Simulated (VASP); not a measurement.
# AlAs in VASP: a series of runs

The runs below take AlAs through single point, with PBEsol.

Program: VASP 6.6.1. These are calculated values, not measurements. Logs are shortened: lines on timing, memory, paths and dates and some standing lists are left out, and cuts for length are marked.

## (1) The cell of the first run

Symmetry: I-4m2, No. 119, tetragonal system. The conventional cell has a = 4.083 Å, b = 4.083 Å, c = 5.661 Å, α = 90.00°, β = 90.00°, γ = 90.00°. Al (site symmetry -4m2) has 4 As at 2.48 Å within 3.3 Å. Within 3.3 Å of As (site symmetry -4m2) lie 4 Al at 2.48 Å.

## (2) Single point, PBEsol (equal xx and yy strain of +2 %)

INCAR reads:

```
SYSTEM = AlAs
ALGO = Normal ; EDIFF = 1E-6
ENCUT = 500 ; GGA = PS
GGA_COMPAT = .FALSE. ; ISIF = 2
ISMEAR = -1 ; LASPH = .TRUE.
LCHARG = .TRUE. ; LELF = .TRUE.
LREAL = .FALSE. ; LVHAR = .TRUE.
LWAVE = .FALSE. ; NBANDS = 11
NELM = 120 ; PREC = Accurate
SIGMA = 0.05
```

KPOINTS reads:

```
k-points
0
G
  11 11 11
  0 0 0
```

POSCAR reads:

```
AlAs
1.0
    0.0000000000      2.8870080000      2.8304000000
    2.8870080000      0.0000000000      2.8304000000
    2.8870080000      2.8870080000      0.0000000000
Al As
1 1
Direct
    0.0000000000      0.0000000000      0.0000000000
    0.7500000000      0.7500000000      0.7500000000
```

Potentials or basis: VASP PAW PBE potentials, release 64 (Al, As).

On the command line:

```sh
$ cat potpaw_PBE.64/Al/POTCAR potpaw_PBE.64/As/POTCAR > POTCAR
$ mpirun -np 1 vasp_std > vasp.out
```

OUTCAR:

```text
SYSTEM = AlAs
   EDIFF = 1E-6
   ENCUT = 500
   GGA = PS
   ISIF = 2
   ISMEAR = -1
   LASPH = .TRUE.
   LREAL = .FALSE.
   NELM = 120
   PREC = Accurate

 ion  position               nearest neighbor table
   1  0.000  0.000  0.000-   2 2.48   2 2.48   2 2.48   2 2.48
   2  0.750  0.750  0.750-   1 2.48   1 2.48   1 2.48   1 2.48

  LATTYP: Found a body centered tetragonal cell.
 ALAT       =     4.0828458683
 C/A-ratio  =     1.3864838847

  Lattice vectors:

 A1 = (   0.0000000000,  -2.8870080000,  -2.8304000000)
 A2 = (   0.0000000000,   2.8870080000,  -2.8304000000)
 A3 = (   2.8870080000,   0.0000000000,   2.8304000000)

Analysis of symmetry for initial positions (statically):
=====================================================================
 Subroutine PRICEL returns:
 Original cell was already a primitive cell.

 Routine SETGRP: Setting up the symmetry group for a
 body centered tetragonal supercell.

 Subroutine GETGRP returns: Found  8 space group operations
 (whereof  8 operations were pure point group operations)
 out of a pool of 16 trial point group operations.

The static configuration has the point symmetry D_2d.

Analysis of symmetry for dynamics (positions and initial velocities):
=====================================================================
 Subroutine PRICEL returns:
 Original cell was already a primitive cell.

 Routine SETGRP: Setting up the symmetry group for a
 body centered tetragonal supercell.

 Subroutine GETGRP returns: Found  8 space group operations
 (whereof  8 operations were pure point group operations)
 out of a pool of 16 trial point group operations.

The dynamic configuration has the point symmetry D_2d.

 Subroutine INISYM returns: Found  8 space group operations
 (whereof  8 operations are pure point group operations),
 and found     1 'primitive' translations

----------------------------------------------------------------------------------------

                                     Primitive cell

  volume of cell :      47.1817

  direct lattice vectors                    reciprocal lattice vectors
     0.000000000  2.887008000  2.830400000    -0.173189683  0.173189683  0.176653477
     2.887008000  0.000000000  2.830400000     0.173189683 -0.173189683  0.176653477
     2.887008000  2.887008000  0.000000000     0.173189683  0.173189683 -0.176653477

  length of vectors
     4.043016121  4.043016121  4.082845868     0.301986396  0.301986396  0.301986396

  position of ions in fractional coordinates (direct lattice)
     0.000000000  0.000000000  0.000000000
     0.750000000  0.750000000  0.750000000

  ion indices of the primitive-cell ions
   primitive index   ion index
                 1           1
                 2           2

----------------------------------------------------------------------------------------

 KPOINTS: k-points

Automatic generation of k-mesh.
 Grid dimensions read from file:
 generate k-points for:   11   11   11

 Generating k-lattice:

  Cartesian coordinates                     Fractional coordinates (reciprocal lattice)
    -0.015744517  0.015744517  0.016059407     0.090909091  0.000000000  0.000000000
     0.015744517 -0.015744517  0.016059407     0.000000000  0.090909091  0.000000000
     0.015744517  0.015744517 -0.016059407    -0.000000000 -0.000000000  0.090909091

  Length of vectors
     0.027453309  0.027453309  0.027453309

  Shift w.r.t. Gamma in fractional coordinates (k-lattice)
     0.000000000  0.000000000  0.000000000

 Subroutine IBZKPT returns following result:
 ===========================================

 Found    126 irreducible k-points:

 Following reciprocal coordinates:
            Coordinates               Weight
  0.000000  0.000000  0.000000      1.000000
  0.090909  0.000000  0.000000      8.000000
  0.181818 -0.000000  0.000000      8.000000
  0.272727  0.000000  0.000000      8.000000
  0.363636  0.000000  0.000000      8.000000
  0.454545 -0.000000  0.000000      8.000000
[... 16 lines left out ...]
 -0.272727  0.181818  0.000000      8.000000
 -0.181818  0.181818  0.000000      4.000000
 [... further k-points ...]
   k-points           NKPTS =    126   k-points in BZ     NKDIM =    126   number of bands    NBANDS=     11
   number of dos      NEDOS =    301   number of ions     NIONS =      2
   total plane-waves  NPLWV =  27000
   dimension x,y,z NGX =    30 NGY =   30 NGZ =   30
   dimension x,y,z NGXF=    60 NGYF=   60 NGZF=   60
   ions per type =               1   1
   NGX,Y,Z   is equivalent  to a cutoff of  12.34, 12.34, 12.22 a.u.
   NGXF,Y,Z  is equivalent  to a cutoff of  24.67, 24.67, 24.43 a.u.
 SYSTEM =  AlAs
   PREC   = accura    normal or accurate (medium, high low for compatibility)
   ISTART =      0    job   : 0-new  1-cont  2-samecut
   ICHARG =      2    charge: 1-file 2-atom 10-const
   ISPIN  =      1    spin polarized calculation?
   LNONCOLLINEAR =      F non collinear calculations
   LSORBIT =      F    spin-orbit coupling
   LASPH  =      T    aspherical Exc in radial PAW
   ENCUT  =  500.0 eV  36.75 Ry    6.06 a.u.   7.37  7.37  7.44*2*pi/ulx,y,z
   NELM   =    120;   NELMIN=  2; NELMDL= -5     # of ELM steps
   EDIFF  = 0.1E-05   stopping-criterion for ELM
   LREAL  =      F    real-space projection
   EDIFFG = 0.1E-04   stopping-criterion for IOM
   NSW    =      0    number of steps for IOM
   IBRION =     -1    ionic relax: 0-MD 1-quasi-New 2-CG
   NFREE  =      0    steps in history (QN), initial steepest desc. (CG)
   ISIF   =      2    stress and relaxation
   ISYM   =      2    0-nonsym 1-usesym 2-fastsym
   POTIM  = 0.5000    time-step for ionic-motion
   TEBEG  =    0.0;   TEEND  =   0.0 temperature during run
   PSTRESS=    0.0 pullay stress
   NELECT =       8.0000    total number of electrons
   NUPDOWN=      -1.0000    fix difference up-down
   EMIN   =  10.00;   EMAX   =-10.00  energy-range for DOS
   EFERMI =   0.00;   METHOD = LEGACY
   ISMEAR =    -1;   SIGMA  =   0.05  broadening in eV -4-tet -1-fermi 0-gaus
   EFERMI_NEDOS =   21; number of points for ismear=-14 and -15
   IALGO  =     38    algorithm
   IMIX   =      4    mixing-type and parameters
     AMIX     =   0.40;   BMIX     =  1.00
     AMIX_MAG =   1.60;   BMIX_MAG =  1.00
  volume/ion in A,a.u.               =      23.59       159.20
  Fermi-wavevector in a.u.,A,eV,Ry     =   0.906109  1.712297 11.170828  0.821033
  Thomas-Fermi vector in A             =   2.029757
   LORBIT       =      0    0 simple, 1 ext, 2 COOP (PROOUT), +10 PAW based schemes
   GGA     = PS    functional components
   LHFCALC =     F    Hartree Fock is set to
   AEXX    =    0.0000 exact exchange contribution
   IVDW    =     0    specifies the selected vdW correction
   LEPSILON=     F    determine dielectric tensor
   LRPA    =     F    only Hartree local field effects (RPA)
 non-spin polarized calculation
  energy-cutoff  :      500.00
  volume of cell :       47.18
 maximum number of plane-waves:      1235
 NGX is ok and might be reduce to    30
   NGX = 15   NGY = 15   NGZ = 15

 number of electron       7.9999999 magnetization

 Free energy of the ion-electron system (eV)
  ---------------------------------------------------
  ext. energy  EPLUGINS =         0.00000000
  ---------------------------------------------------
  free energy    TOTEN  =       -10.05633926 eV

  energy without entropy =      -10.05633925  energy(sigma->0) =      -10.05633926

 E-fermi :   4.1923     XC(G=0):  -9.0449

 val. band max:        3.5328964123   @ k =   0.0000   0.0000   0.0000
 cond. band min:       4.8415371870   @ k =   0.4545   0.4545   0.0000
 fundamental gap:      1.3086407747
 Fermi energy:         4.1922904576

 k-point     1 :       0.0000    0.0000    0.0000
  band No.  band energies     occupation
      1      -8.1978      2.00000
      2       3.4412      2.00000
      3       3.4412      2.00000
      4       3.5329      2.00000
      5       5.1430      0.00000
      6       7.6485      0.00000
      7       7.6807      0.00000
      8       7.6807      0.00000
      9      11.9687      0.00000
     10      12.2092      0.00000
     11      12.5518      0.00000

 k-point     2 :       0.0909    0.0000    0.0000
  band No.  band energies     occupation
      1      -8.1201      2.00000
      2       2.5515      2.00000
      3       3.3494      2.00000
      4       3.4215      2.00000
      5       5.7741      0.00000
      6       7.7603      0.00000
      7       7.8343      0.00000
      8       7.8441      0.00000
      9      11.8342      0.00000
     10      12.1194      0.00000
     11      12.4092      0.00000

 k-point     3 :       0.1818   -0.0000    0.0000
  band No.  band energies     occupation
      1      -7.8959      2.00000
      2       1.1417      2.00000
      3       3.1331      2.00000
      4       3.2269      2.00000
      5       6.0211      0.00000
      6       8.1332      0.00000
      7       8.1395      0.00000
      8       8.6433      0.00000
      9      11.4716      0.00000
     10      11.6496      0.00000
     11      12.8824      0.00000

 k-point     4 :       0.2727    0.0000    0.0000
  band No.  band energies     occupation
      1      -7.5570      2.00000
      2      -0.1817      2.00000
      3       2.8962      2.00000
      4       3.0149      2.00000
      5       5.7929      0.00000
      6       8.2437      0.00000
      7       8.3308      0.00000
      8       9.9502      0.00000
      9      11.7748      0.00000
     10      11.8009      0.00000
     11      12.5173      0.00000
[... 239 lines left out ...]
 k-point    22 :      -0.3636    0.1818    0.0000
  band No.  band energies     occupation
      1      -6.7856      2.00000
      2      -1.5146      2.00000
      3       1.1072      2.00000
      4       2.3914      2.00000
      5       6.4160      0.00000
      6       8.3263      0.00000
      7       8.9530      0.00000
      8      11.0742      0.00000
      9      12.2017      0.00000
     10      12.6440      0.00000
     11      14.7775      0.00000

 k-point    23 :      -0.2727    0.1818    0.0000
  band No.  band energies     occupation
      1      -7.0960      2.00000
      2      -0.8587      2.00000
      3       1.2247      2.00000
      4       2.6889      2.00000
      5       6.7094      0.00000
      6       8.4453      0.00000
      7       8.7954      0.00000
      8       9.8590      0.00000
      9      11.0308      0.00000
     10      13.6460      0.00000
     11      15.1170      0.00000

 k-point    24 :      -0.1818    0.1818    0.0000
  band No.  band energies     occupation
      1      -7.4485      2.00000
      2      -0.0567      2.00000
      3       1.6797      2.00000
      4       2.9917      2.00000
      5       6.8979      0.00000
      6       8.2698      0.00000
      7       8.4741      0.00000
      8       9.2085      0.00000
      9      10.5811      0.00000
     10      13.0844      0.00000
     11      14.7876      0.00000

 [... further k-points ...]

------------------------ aborting loop because EDIFF is reached ----------------------------------------

  FORCE on cell =-STRESS in cart. coord.  units (eV):
  Direction    XX          YY          ZZ          XY          YZ          ZX
  --------------------------------------------------------------------------------------
  -------------------------------------------------------------------------------------
  Total       -0.6741979     -0.6741979     -0.3725565      0.0000000      0.0000000      0.0000000
  in kB      -22.8941326    -22.8941326    -12.6511192      0.0000000      0.0000000      0.0000000
  external PRESSURE =     -19.4797948 kB  Pullay stress =       0.0000000 kB

 VOLUME and BASIS-vectors are now :
 -----------------------------------------------------------------------------
  energy-cutoff  :      500.00
  volume of cell :       47.18
      direct lattice vectors                 reciprocal lattice vectors
     0.000000000  2.887008000  2.830400000    -0.173189683  0.173189683  0.176653477
     2.887008000  0.000000000  2.830400000     0.173189683 -0.173189683  0.176653477
     2.887008000  2.887008000  0.000000000     0.173189683  0.173189683 -0.176653477

 POSITION                                       TOTAL-FORCE (eV/Angst)
 -----------------------------------------------------------------------------------
      0.00000      0.00000      0.00000         0.000000      0.000000      0.000000
      4.33051      4.33051      4.24560        -0.000000      0.000000     -0.000000
 -----------------------------------------------------------------------------------
    total drift:                                0.000000      0.000000     -0.000000

  FREE ENERGIE OF THE ION-ELECTRON SYSTEM (eV)
  ---------------------------------------------------
  free  energy   TOTEN  =       -10.0563392649 eV

  energy  without entropy=      -10.0563392500  energy(sigma->0) =      -10.05633926
```

It took 1.8 min on 1 thread of Intel Xeon 8259CL, shared host; peak memory 0.21 GiB.

Results:

```yaml
Free_energy: -10.0563 eV
Pressure: -1.9 GPa
Band_gap_on_the_k_mesh: 1.31 eV (least direct gap 1.61 eV)
```

Caveat: the cell differs from its parent crystal (equal xx and yy strain of +2 %); the PAW data sets were made with another functional, which shifts forces and pressure a little; an odd mesh through Γ misses points on the zone boundary, where band edges can lie.

## (3) Single point, PBEsol (equal xy, yz and zx shear strains of -1 %)

INCAR reads:

```
SYSTEM = AlAs
  PREC = Accurate
  ENCUT = 500
  EDIFF = 1E-6
  ISMEAR = -1
  SIGMA = 0.05
  LREAL = .False.
  LASPH = .True.
  NELM = 120
  ALGO = Normal
  ISIF = 2
  LWAVE = .False.
  LCHARG = .False.
  GGA = PS
  NBANDS = 11
  GGA_COMPAT = .False.
```

KPOINTS reads:

```
Automatic mesh
0
Gamma
  11 11 11
  0 0 0
```

POSCAR reads:

```
AlAs
1.0
   -0.0283040000      2.8162480000      2.8162480000
    2.8162480000     -0.0283040000      2.8162480000
    2.8162480000      2.8162480000     -0.0283040000
Al As
1 1
Direct
    0.0000000000      0.0000000000      0.0000000000
    0.7500000000      0.7500000000      0.7500000000
```

Potentials or basis: VASP PAW PBE potentials, release 64 (Al, As).

On the command line:

```sh
$ cat potpaw_PBE.64/Al/POTCAR potpaw_PBE.64/As/POTCAR > POTCAR
$ mpirun -np 1 vasp_std > vasp.out
```

OUTCAR:

```text
SYSTEM = AlAs
   PREC = Accurate
   ENCUT = 500
   EDIFF = 1E-6
   ISMEAR = -1
   LREAL = .False.
   LASPH = .True.
   NELM = 120
   ISIF = 2
   GGA = PS

 ion  position               nearest neighbor table
   1  0.000  0.000  0.000-   2 2.43   2 2.46   2 2.46   2 2.46
   2  0.750  0.750  0.750-   1 2.43   1 2.46   1 2.46   1 2.46

  LATTYP: Found a trigonal (rhomboedric) cell.
 ALAT       =     3.9828766880
 COS(alpha) =     0.4899250057

  Lattice vectors:

 A1 = (  -0.0283040000,   2.8162480000,   2.8162480000)
 A2 = (   2.8162480000,  -0.0283040000,   2.8162480000)
 A3 = (   2.8162480000,   2.8162480000,  -0.0283040000)

Analysis of symmetry for initial positions (statically):
=====================================================================
 Subroutine PRICEL returns:
 Original cell was already a primitive cell.

 Routine SETGRP: Setting up the symmetry group for a
 trigonal (rhombohedral) supercell.

 Subroutine GETGRP returns: Found  6 space group operations
 (whereof  6 operations were pure point group operations)
 out of a pool of 12 trial point group operations.

[... 171 lines left out ...]
      1      -8.0865      2.00000
      2       3.7835      2.00000
      3       3.7835      2.00000
      4       3.8371      2.00000
      5       5.7736      0.00000
      6       7.9979      0.00000
      7       7.9979      0.00000
      8       8.2136      0.00000
      9      12.5168      0.00000
     10      12.7948      0.00000
     11      12.7948      0.00000
[... 309 lines left out ...]
 k-point    24 :      -0.1818    0.1818    0.0000
  band No.  band energies     occupation
      1      -7.2981      2.00000
      2       0.2047      2.00000
      3       1.8502      2.00000
      4       3.3939      2.00000
      5       7.5162      0.00000
      6       8.6602      0.00000
      7       8.9650      0.00000
      8       9.6505      0.00000
      9      11.0488      0.00000
     10      13.6387      0.00000
     11      15.2981      0.00000

 [... further k-points ...]

------------------------ aborting loop because EDIFF is reached ----------------------------------------

  FORCE on cell =-STRESS in cart. coord.  units (eV):
  Direction    XX          YY          ZZ          XY          YZ          ZX
  --------------------------------------------------------------------------------------
  -------------------------------------------------------------------------------------
  Total        0.2409595      0.2409595      0.2409595      0.2249009      0.2249009      0.2249009
  in kB        8.5136127      8.5136127      8.5136127      7.9462263      7.9462263      7.9462263
  external PRESSURE =       8.5136127 kB  Pullay stress =       0.0000000 kB

 VOLUME and BASIS-vectors are now :
 -----------------------------------------------------------------------------
  energy-cutoff  :      500.00
  volume of cell :       45.35
      direct lattice vectors                 reciprocal lattice vectors
    -0.028304000  2.816248000  2.816248000    -0.174886853  0.176662354  0.176662354
     2.816248000 -0.028304000  2.816248000     0.176662354 -0.174886853  0.176662354
     2.816248000  2.816248000 -0.028304000     0.176662354  0.176662354 -0.174886853

 POSITION                                       TOTAL-FORCE (eV/Angst)
 -----------------------------------------------------------------------------------
      0.00000      0.00000      0.00000         0.087467      0.087467      0.087467
      4.20314      4.20314      4.20314        -0.087467     -0.087467     -0.087467
 -----------------------------------------------------------------------------------
    total drift:                               -0.000029     -0.000029     -0.000029

  FREE ENERGIE OF THE ION-ELECTRON SYSTEM (eV)
  ---------------------------------------------------
  free  energy   TOTEN  =       -10.0618479499 eV

  energy  without entropy=      -10.0618479288  energy(sigma->0) =      -10.06184794
```

OSZICAR:

```text
N       E                     dE             d eps       ncg     rms          rms(c)
DAV:   1     0.126250051112E+02    0.12625E+02   -0.28579E+03  3228   0.524E+02
DAV:   2    -0.934335711070E+01   -0.21968E+02   -0.20851E+02  3984   0.858E+01
DAV:   3    -0.103224731795E+02   -0.97912E+00   -0.97729E+00  4042   0.179E+01
DAV:   4    -0.103299549245E+02   -0.74817E-02   -0.74811E-02  3695   0.186E+00
DAV:   5    -0.103300898989E+02   -0.13497E-03   -0.13497E-03  3938   0.246E-01    0.327E+00
DAV:   6    -0.101106626546E+02    0.21943E+00   -0.34988E-01  3560   0.211E+00    0.187E+00
DAV:   7    -0.100635229697E+02    0.47140E-01   -0.17405E-01  3765   0.160E+00    0.652E-01
DAV:   8    -0.100617855688E+02    0.17374E-02   -0.10967E-02  3606   0.489E-01    0.923E-02
DAV:   9    -0.100618000844E+02   -0.14516E-04   -0.50541E-04  3749   0.121E-01    0.440E-02
DAV:  10    -0.100618437492E+02   -0.43665E-04   -0.48773E-05  3607   0.383E-02    0.988E-03
DAV:  11    -0.100618481344E+02   -0.43852E-05   -0.74082E-06  3839   0.137E-02    0.528E-03
DAV:  12    -0.100618479499E+02    0.18453E-06   -0.11655E-06  2329   0.479E-03
   1 F= -.10061848E+02 E0= -.10061848E+02  d E =-.210577E-07
```

It took 1.9 min on 1 thread of Intel Xeon 8259CL, shared host; peak memory 0.22 GiB.

Results:

* Free energy: -10.0618 eV
* Pressure: 0.9 GPa
* Largest force: 0.151 eV/Å
* Band gap on the k mesh: 1.33 eV (least direct gap 1.94 eV)

Forces on the atoms (eV/Å):
```
Al   0.087  0.087  0.087
As  -0.087 -0.087 -0.087
```

Caveat: the cell differs from its parent crystal (equal xy, yz and zx shear strains of -1 %); the PAW data sets were made with another functional, which shifts forces and pressure a little; an odd mesh through Γ misses points on the zone boundary, where band edges can lie.

(Part 1 of 2 ends here.)
